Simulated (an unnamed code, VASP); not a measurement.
Al3GaN4 in VASP and in the unnamed code

Contents of POSCAR:

```
Al3GaN4
1.0
    3.1457332859      0.0000000000      0.0000000000
    0.0000000000      3.1457332859      0.0000000000
    0.0000000000      0.0000000000      8.8758935250
Al N Ga
3 4 1
Direct
    0.0000000000      0.0000000000      0.7537727936
    0.5000000000      0.5000000000      0.0000000000
    0.0000000000      0.0000000000      0.2462272064
    0.0000000000      0.5000000000      0.8767730948
    0.5000000000      0.0000000000      0.1232269052
    0.0000000000      0.5000000000      0.3677958638
    0.5000000000      0.0000000000      0.6322041362
    0.5000000000      0.5000000000      0.5000000000
```

Contents of INCAR.step1:

```
SYSTEM = Al3GaN4
ALGO = Normal
EDIFF = 1E-4
ENCUT = 520
GGA = PE
ISMEAR = 0
LASPH = .TRUE.
LCHARG = .FALSE.
LREAL = .FALSE.
LWAVE = .TRUE.
NBANDS = 31
NELM = 60
PREC = Accurate
SIGMA = 0.01
```

INCAR.step2

```
SYSTEM = Al3GaN4
ALGO = Normal
EDIFF = 1E-7
ENCUT = 520
ISIF = 2
ISMEAR = 0
ISTART = 1
LASPH = .TRUE.
LCHARG = .FALSE.
LMIXTAU = .TRUE.
LREAL = .FALSE.
LWAVE = .FALSE.
METAGGA = R2SCAN
NBANDS = 31
NELM = 60
PREC = Accurate
SIGMA = 0.01
```

File KPOINTS:

```
k-points
0
G
  6 6 4
  0 0 0
```

Input for the unnamed code:

```yaml
crystal:
  lattice:
    - [3.1457332859, 0.0, 0.0]
    - [0.0, 3.1457332859, 0.0]
    - [0.0, 0.0, 8.875893525]
  atoms:
    - { symbol: Al, position: [0.0, 0.0, 0.7537727936] }
    - { symbol: "N", position: [0.0, 0.5, 0.8767730948] }
    - { symbol: Al, position: [0.5, 0.5, 0.0] }
    - { symbol: "N", position: [0.5, 0.0, 0.1232269052] }
    - { symbol: Al, position: [0.0, 0.0, 0.2462272064] }
    - { symbol: "N", position: [0.0, 0.5, 0.3677958638] }
    - { symbol: Ga, position: [0.5, 0.5, 0.5] }
    - { symbol: "N", position: [0.5, 0.0, 0.6322041362] }
kpoints:
  mp_grid: { grid: [6, 6, 4] }
hamiltonian:
  xc: r2scan
scf:
  occupations: { method: fixed }
  n_extra_bands: 6
output:
  forces: true
  stress: true
  eigenvalues: true
```

Alike in both runs: task single point; functional r2SCAN; k mesh 6 × 6 × 4; no spin polarisation.

|  | VASP | unnamed code |
| --- | --- | --- |
| version | VASP 6.6.1 | unnamed code |
| potentials or method | VASP PAW PBE potentials, release 64 (Al, N, Ga_d) | plane waves, PAW |
| plane-wave cutoff (eV) | 520 | 500 |
| occupations | gaussian, width 0.01 eV | fixed |
| valence electrons in the cell | 42 | 42 |

|  | VASP | unnamed code | unnamed code less VASP |
| --- | --- | --- | --- |
| gap on the k mesh at the Fermi level (eV) | 3.76 | 3.74 | -0.018 |
| pressure (GPa) | -5.8 | -5.8 | +0.05 |
| rms of the force components (eV/Å) | 0.026 | 0.003 | -0.0222 |

VASP's potentials were made for PBE, not for r2SCAN.

Time and hardware:

- unnamed code: 7 s of wall time on 2 threads of an Arm Neoverse V2, started by `dft run input.yaml --threads 2 --pin off --max-ram 3686MiB --backend cpu --events-out ev --progress --plain --runs-dir out`.

Each time is that of a single run on a shared host, so it is rough. A time includes anything else that the run computed. The unnamed code was a development build.
